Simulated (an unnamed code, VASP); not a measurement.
**BN: VASP beside the unnamed code**

```
B N
1.0
     2.39703    0.00000    0.00000
    -1.19851    2.15498    0.00000
     0.00000    0.00000    6.97137
B N
2 2
Direct
  0.32691 0.65381 0.25000
  0.67309 0.34619 0.75000
  0.34288 0.68577 0.75000
  0.65712 0.31423 0.25000
```

Change from the starting cell: normal strain along x -0.0367, normal strain along z +0.0733.

Alike in both runs: functional LDA; k mesh 12 × 12 × 4; occupations gaussian, width 0.05 eV; no spin polarisation.

The unnamed code relaxed the structure, and its values are those at the end. VASP's run is a single point on that final structure, the one shown.

|  | VASP | unnamed code |
| --- | --- | --- |
| version | VASP 6.6.1 | unnamed code |
| potentials or method | VASP PAW LDA potentials, release 64 (B, N), cutoff 520 eV | scalar-relativistic, plane waves, PAW |
| valence electrons in the cell | 16 | 16 |

|  | VASP | unnamed code | unnamed code less VASP |
| --- | --- | --- | --- |
| gap on the k mesh at the Fermi level (eV) | 4.12 | 4.14 | +0.013 |
| least direct gap on the mesh (eV) | 4.70 | 4.70 | +0.006 |
| pressure (GPa) | 14.5 | 13.9 | -0.60 |
| rms of the force components (eV/Å) | 0.002 | 0.004 | +0.0021 |

LDA's correlation is that of Perdew and Zunger in VASP and of Perdew and Wang (1992) in the unnamed code. The unnamed code's warnings: stress scf threshold loose.

Cost of the runs:

|  | VASP | unnamed code |
| --- | --- | --- |
| wall time | not given | 8.7 s |
| run on | 1 core | 1 thread |
| processor | Intel Xeon Platinum 8559C (Emerald Rapids) | Intel Xeon 6975P-C (Granite Rapids) |
| launch command | `mpirun -np 1 vasp_std > vasp.out` | `dft run input.yaml --threads 1 --pin off --max-ram 2048MiB --backend cpu --events-out ev --progress --plain --runs-dir out` |

Each time is that of a single run on a host shared with other jobs, which can slow it. The unnamed code's time covers its whole relaxation, of 4 steps. The unnamed code was a development build. These times show the scale of the cost.
